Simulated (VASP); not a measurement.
# SrO (I4/mmm) in VASP: single point with HSE06

Aim: the single point of SrO with HSE06.

Program: VASP 6.6.1. These are calculated values, not measurements. Logs are shortened: lines on timing, memory, paths and dates and some standing lists are left out, and cuts for length are marked.

## 1. The cell of the first run

The structure is tetragonal, space group I4/mmm (No. 139). Conventional cell: a = 3.843 Å, b = 3.843 Å, c = 5.160 Å, α = 90.00°, β = 90.00°, γ = 90.00°. Within 3.4 Å of Sr (site symmetry 4/mmm) lie 6 O at 2.58 to 2.72 Å. Within 3.4 Å of O (site symmetry 4/mmm) lie 6 Sr at 2.58 to 2.72 Å.

## 2. Single point, HSE06 (biaxial xy strain +5.3%)

Input file POSCAR:

```
SrO
1.0
    0.0000000000      2.7176585768      2.5798923266
    2.7176585768      0.0000000000      2.5798923266
    2.7176585768      2.7176585768      0.0000000000
Sr O
1 1
Direct
    0.0000000000      0.0000000000      0.0000000000
    0.5000000000      0.5000000000      0.5000000000
```

Input file INCAR.step1:

```
SYSTEM = SrO
PREC     = Accurate       ! precision mode
ENCUT    = 520            ! plane-wave cutoff, eV
EDIFF    = 1E-5           ! SCF threshold, eV
ISMEAR   = 0              ! smearing method
SIGMA    = 0.01           ! smearing width, eV
LREAL    = .FALSE.        ! projectors in reciprocal space
LASPH    = .TRUE.         ! aspherical terms in the spheres
NELM     = 80             ! most SCF steps
ALGO     = Normal         ! electronic algorithm
ISIF     = 2              ! what is computed and relaxed
LWAVE    = .TRUE.         ! write WAVECAR
LCHARG   = .FALSE.        ! write CHGCAR
GGA      = PE             ! functional
NBANDS   = 15             ! bands
```

Input file INCAR.step2:

```
SYSTEM = SrO
PREC     = Accurate       ! precision mode
ENCUT    = 520            ! plane-wave cutoff, eV
EDIFF    = 1E-7           ! SCF threshold, eV
ISMEAR   = 0              ! smearing method
SIGMA    = 0.01           ! smearing width, eV
LREAL    = .FALSE.        ! projectors in reciprocal space
LASPH    = .TRUE.         ! aspherical terms in the spheres
NELM     = 80             ! most SCF steps
ALGO     = Normal         ! electronic algorithm
ISIF     = 2              ! what is computed and relaxed
LWAVE    = .FALSE.        ! write WAVECAR
LCHARG   = .FALSE.        ! write CHGCAR
GGA      = PE             ! functional
LHFCALC  = .TRUE.         ! exact exchange
HFSCREEN = 0.2079         ! screening, 1/A
PRECFOCK = Normal       
ISTART   = 1            
NBANDS   = 15             ! bands
```

Input file KPOINTS:

```
Automatic mesh
0
G
  6 6 6
  0 0 0
```

Potentials or basis: VASP PAW PBE potentials, release 64 (Sr_sv, O).

Launch:

```sh
$ cat potpaw_PBE.64/Sr_sv/POTCAR potpaw_PBE.64/O/POTCAR > POTCAR
$ cp INCAR.step1 INCAR
$ mpirun -np 1 vasp_std > vasp.out
$ cp INCAR.step2 INCAR
$ mpirun -np 1 vasp_std > vasp.out
```

OUTCAR:

```text
SYSTEM = SrO
   PREC = Accurate
   ENCUT = 520
   EDIFF = 1E-7
   ISMEAR = 0
   LREAL = .FALSE.
   LASPH = .TRUE.
   NELM = 80
   ISIF = 2
   GGA = PE
   LHFCALC = .TRUE.
   HFSCREEN = 0.2079
   PRECFOCK = Normal
   ISTART = 1

 ion  position               nearest neighbor table
   1  0.000  0.000  0.000-   2 2.58   2 2.58   2 2.72   2 2.72   2 2.72   2 2.72
   2  0.500  0.500  0.500-   1 2.58   1 2.58   1 2.72   1 2.72   1 2.72   1 2.72

  LATTYP: Found a body centered tetragonal cell.
 ALAT       =     3.8433496172
 C/A-ratio  =     1.3425228426

  Lattice vectors:

 A1 = (   0.0000000000,  -2.7176585768,  -2.5798923266)
 A2 = (   0.0000000000,   2.7176585768,  -2.5798923266)
 A3 = (   2.7176585768,   0.0000000000,   2.5798923266)

Analysis of symmetry for initial positions (statically):
=====================================================================
 Subroutine PRICEL returns:
 Original cell was already a primitive cell.

 Routine SETGRP: Setting up the symmetry group for a
 body centered tetragonal supercell.

 Subroutine GETGRP returns: Found 16 space group operations
 (whereof 16 operations were pure point group operations)
 out of a pool of 16 trial point group operations.

The static configuration has the point symmetry D_4h.

Analysis of symmetry for dynamics (positions and initial velocities):
=====================================================================
 Subroutine PRICEL returns:
 Original cell was already a primitive cell.

 Routine SETGRP: Setting up the symmetry group for a
 body centered tetragonal supercell.

 Subroutine GETGRP returns: Found 16 space group operations
 (whereof 16 operations were pure point group operations)
 out of a pool of 16 trial point group operations.

The dynamic configuration has the point symmetry D_4h.

 Subroutine INISYM returns: Found 16 space group operations
 (whereof 16 operations are pure point group operations),
 and found     1 'primitive' translations

----------------------------------------------------------------------------------------

                                     Primitive cell

  volume of cell :      38.1085

  direct lattice vectors                    reciprocal lattice vectors
     0.000000000  2.717658577  2.579892327    -0.183981904  0.183981904  0.193806538
     2.717658577  0.000000000  2.579892327     0.183981904 -0.183981904  0.193806538
     2.717658577  2.717658577  0.000000000     0.183981904  0.183981904 -0.193806538

  length of vectors
[... 102 lines left out ...]
     AMIX_MAG =   1.60;   BMIX_MAG =  1.00
  volume/ion in A,a.u.               =      19.05       128.58
  Fermi-wavevector in a.u.,A,eV,Ry     =   1.225860  2.316540 20.445935  1.502734
  Thomas-Fermi vector in A             =   2.360883
   LORBIT       =      0    0 simple, 1 ext, 2 COOP (PROOUT), +10 PAW based schemes
   GGA     = PE    functional components
   LHFCALC =     T    Hartree Fock is set to
   PRECFOCK=normal    Normal, Fast or Accurate (Low or Medium for compatibility)
   ENCUT4O =  -1.0   cutoff for four orbital integrals eV
   NKREDX  =     1    reduce k-point grid by
   NKREDY  =     1    reduce k-point grid by
   NKREDZ  =     1    reduce k-point grid by
   AEXX    =    0.2500 exact exchange contribution
   HFSCREEN=    0.2079 screening length (either q_TF or 0.3 A-1)
   HFSCREENC=   0.2079 screening length for correlation (either q_TF or 0.3 A-1)
   ENCUTFOCK=  -1.0 apply spherical cutoff to Coloumb kernel
   IVDW    =     0    specifies the selected vdW correction
   LEPSILON=     F    determine dielectric tensor
   LRPA    =     F    only Hartree local field effects (RPA)
 non-spin polarized calculation
 Gauss-broadening in eV      SIGMA  =   0.01
  energy-cutoff  :      520.00
  volume of cell :       38.11
 maximum number of plane-waves:      1038
  NGX = 24; NGY = 24; NGZ = 24

 number of electron      16.0000003 magnetization

 Free energy of the ion-electron system (eV)
  ---------------------------------------------------
  ext. energy  EPLUGINS =         0.00000000
  ---------------------------------------------------
  free energy    TOTEN  =       -14.07618129 eV

  energy without entropy =      -14.07618129  energy(sigma->0) =      -14.07618129

 E-fermi :   0.3461     XC(G=0):  -7.8445

 val. band max:        0.1977745794   @ k =   0.0000   0.0000   0.0000
 cond. band min:       4.7197792568   @ k =   0.0000   0.0000   0.0000
 fundamental gap:      4.5220046773
 Fermi energy:         0.3461330382

 k-point     1 :       0.0000    0.0000    0.0000
  band No.  band energies     occupation
      1     -34.6470      2.00000
      2     -16.2955      2.00000
      3     -15.1117      2.00000
      4     -15.1117      2.00000
      5     -15.0762      2.00000
      6       0.1056      2.00000
      7       0.1056      2.00000
      8       0.1978      2.00000
      9       4.7198      0.00000
     10       7.5897      0.00000
     11       7.5897      0.00000
     12       7.9407      0.00000
     13       9.3774      0.00000
     14      10.1053      0.00000
[... 401 lines left out ...]
      2     -16.7336      2.00000
      3     -15.5908      2.00000
      4     -15.2908      2.00000
      5     -14.9141      2.00000
      6      -0.7869      2.00000
      7      -0.4058      2.00000
      8      -0.2248      2.00000
      9       5.7281      0.00000
     10       8.8657      0.00000
     11      10.0949      0.00000
     12      11.4370      0.00000
     13      11.9259      0.00000
     14      13.0669      0.00000
     15      14.1958      0.00000

 [... further k-points ...]

------------------------ aborting loop because EDIFF is reached ----------------------------------------

  FORCE on cell =-STRESS in cart. coord.  units (eV):
  Direction    XX          YY          ZZ          XY          YZ          ZX
  --------------------------------------------------------------------------------------
  -------------------------------------------------------------------------------------
  Total       -1.9835679     -1.9835679     -1.0892479      0.0000000     -0.0000000     -0.0000000
  in kB      -83.3942853    -83.3942853    -45.7947789      0.0000000     -0.0000000     -0.0000000
  external PRESSURE =     -70.8611165 kB  Pullay stress =       0.0000000 kB

 VOLUME and BASIS-vectors are now :
 -----------------------------------------------------------------------------
  energy-cutoff  :      520.00
  volume of cell :       38.11
      direct lattice vectors                 reciprocal lattice vectors
     0.000000000  2.717658577  2.579892327    -0.183981904  0.183981904  0.193806538
     2.717658577  0.000000000  2.579892327     0.183981904 -0.183981904  0.193806538
     2.717658577  2.717658577  0.000000000     0.183981904  0.183981904 -0.193806538

 POSITION                                       TOTAL-FORCE (eV/Angst)
 -----------------------------------------------------------------------------------
      0.00000      0.00000      0.00000         0.000000      0.000000      0.000000
      2.71766      2.71766      2.57989         0.000000      0.000000     -0.000000
 -----------------------------------------------------------------------------------
    total drift:                               -0.000000     -0.000000     -0.000000

  FREE ENERGIE OF THE ION-ELECTRON SYSTEM (eV)
  ---------------------------------------------------
  free  energy   TOTEN  =       -14.0761812910 eV

  energy  without entropy=      -14.0761812910  energy(sigma->0) =      -14.07618129
```

OUTCAR.step1:

```text
SYSTEM = SrO
   PREC = Accurate
   ENCUT = 520
   EDIFF = 1E-5
   ISMEAR = 0
   LREAL = .FALSE.
   LASPH = .TRUE.
[... 654 lines left out ...]
      0.00000      0.00000      0.00000        -0.000000     -0.000000     -0.000000
      2.71766      2.71766      2.57989         0.000000      0.000000      0.000000
 -----------------------------------------------------------------------------------
    total drift:                                0.000000      0.000000      0.000000

  FREE ENERGIE OF THE ION-ELECTRON SYSTEM (eV)
  ---------------------------------------------------
  free  energy   TOTEN  =       -11.9880189509 eV

  energy  without entropy=      -11.9880189509  energy(sigma->0) =      -11.98801895
```

It took 72 min on 1 thread of AMD EPYC 7R13 (Zen 3), shared host; peak memory 0.26 GiB.

What came out:

```
Free energy            : -14.0762 eV
Pressure               : -7.1 GPa
Band gap on the k mesh : 4.52 eV
```

Stress tensor (GPa, compression positive):
```
-8.34  0.00  0.00
 0.00 -8.34  0.00
 0.00  0.00 -4.58
```

Levels at points of the mesh, in eV from the valence-band top:
| k point | band 6 | band 7 | band 8 | band 9 | band 10 | band 11 |
| --- | --- | --- | --- | --- | --- | --- |
| (0.00, 0.00, 0.00) | -0.09 | -0.09 | 0.00 | 4.52 | 7.39 | 7.39 |
| (0.50, 0.00, 0.00) | -2.11 | -1.09 | -1.04 | 7.62 | 8.95 | 9.90 |
| (0.50, 0.50, 0.00) | -0.55 | -0.28 | -0.28 | 4.55 | 8.64 | 11.16 |
| (0.50, 0.00, 0.50) | -0.79 | -0.26 | -0.14 | 4.75 | 8.56 | 10.93 |

Caveat: the cell differs from its parent crystal (biaxial xy strain +5.3%); the cell stands under tension; the PAW data sets were made with another functional, which shifts forces and pressure a little.
